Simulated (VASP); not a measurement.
Here is a VASP 6.6.1 calculation.

POSCAR

```
Mg8O9
1.0
    0.0000000000      4.1605000000      4.1605000000
    4.1605000000      0.0000000000      4.1605000000
    4.1605000000      4.1605000000      0.0000000000
Mg O
8 9
Direct
   -0.0086425910      0.0210699435     -0.0044642471
   -0.0114843168      0.0229521692      0.4730747506
   -0.0056258863      0.5024354044     -0.0062637904
    0.0044164163      0.5133158274      0.4779275327
    0.4992722029      0.0068780195     -0.0066955895
    0.5119234467      0.0202397548      0.4745998077
    0.5116394664      0.5003771181     -0.0050056484
    0.5163407042      0.4939736810      0.4725228939
    0.2514602812      0.2646760005      0.2317085687
    0.2525105156      0.2604336017      0.7342021392
    0.2518008653      0.7597869246      0.2302803750
    0.2108942435      0.7217001562      0.8621397669
    0.7526141089      0.2602963586      0.2333181108
    0.7522385531      0.2603491167      0.7342121139
    0.7570198293      0.7596522053      0.2309765653
    0.7523010455      0.7608295878      0.7340414614
    0.3047709410      0.8084789088      0.5732932340
```

Contents of INCAR.step1:

```
SYSTEM = Mg8O9
PREC     = Accurate       ! precision mode
ENCUT    = 580            ! plane-wave cutoff, eV
ISMEAR   = 0              ! smearing method
SIGMA    = 0.05           ! smearing width, eV
LREAL    = .FALSE.        ! projectors in reciprocal space
LASPH    = .TRUE.         ! aspherical terms in the spheres
NELM     = 200            ! most SCF steps
ISPIN    = 2              ! spin polarisation
MAGMOM   = 0 0 0 0 0 0 0 0 0.37 0 0.37 0.37 0 0 0 0 0.77 ! initial moments
NBANDS   = 53             ! bands
GGA      = PE             ! functional
ALGO     = Normal         ! electronic algorithm
EDIFF    = 1E-5           ! SCF threshold, eV
LWAVE    = .TRUE.         ! write WAVECAR
LCHARG   = .FALSE.        ! write CHGCAR
GGA_COMPAT= .FALSE.
```

The input INCAR.step2:

```
SYSTEM = Mg8O9
PREC     = Accurate       ! precision mode
ENCUT    = 580            ! plane-wave cutoff, eV
EDIFF    = 1E-6           ! SCF threshold, eV
ISMEAR   = 0              ! smearing method
SIGMA    = 0.05           ! smearing width, eV
LREAL    = .FALSE.        ! projectors in reciprocal space
LASPH    = .TRUE.         ! aspherical terms in the spheres
NELM     = 200            ! most SCF steps
ALGO     = Normal         ! electronic algorithm
ISIF     = 2              ! what is computed and relaxed
LWAVE    = .FALSE.        ! write WAVECAR
LCHARG   = .FALSE.        ! write CHGCAR
ISPIN    = 2              ! spin polarisation
MAGMOM   = 0 0 0 0 0 0 0 0 0.37 0 0.37 0.37 0 0 0 0 0.77 ! initial moments
LORBIT   = 11             ! projections on sites
METAGGA  = R2SCAN         ! meta-GGA
LMIXTAU  = .TRUE.       
NBANDS   = 53             ! bands
ISTART   = 1            
GGA_COMPAT= .FALSE.
```

File KPOINTS:

```
regular mesh
0
G
  2 2 2
  0 0 0
```

Potentials or basis: VASP PAW PBE potentials, release 64 (Mg, O).

Run with:

```console
$ cat potpaw_PBE.64/Mg/POTCAR potpaw_PBE.64/O/POTCAR > POTCAR
$ cp INCAR.step1 INCAR
$ mpirun -np 1 vasp_std > vasp.out
$ cp INCAR.step2 INCAR
$ mpirun -np 1 vasp_std > vasp.out
```

Task: What does it give for the net moment?

Result: 0.00 μB per cell.

Task: Estimate the pressure.

Result: 23.6 GPa.

Forces on the atoms (eV/Å):
```
Mg  -0.010 -0.010  0.010
Mg  -0.044 -0.086  0.023
Mg  -0.008 -0.012  0.001
Mg  -0.054 -0.045  0.044
Mg  -0.002  0.004 -0.011
Mg  -0.045 -0.031  0.075
Mg  -0.008  0.005  0.012
Mg  -0.078 -0.044  0.037
O   -0.028 -0.051  0.048
O   -0.030 -0.022  0.026
O   -0.039 -0.040  0.018
O    0.412  0.418 -0.403
O   -0.037 -0.031  0.029
O   -0.030 -0.030  0.018
O   -0.037 -0.021  0.035
O   -0.030 -0.025  0.021
O    0.068  0.021  0.018
```

Caveat: the k points lie up to 0.65 Å⁻¹ apart; the PAW data sets were made with another functional, which shifts forces and pressure a little.

Run time: the r2SCAN single point behind this (17 atoms in its input) took 17 min on one MPI rank of virtual AMD Turin. The host was shared with other jobs, which can slow a run.
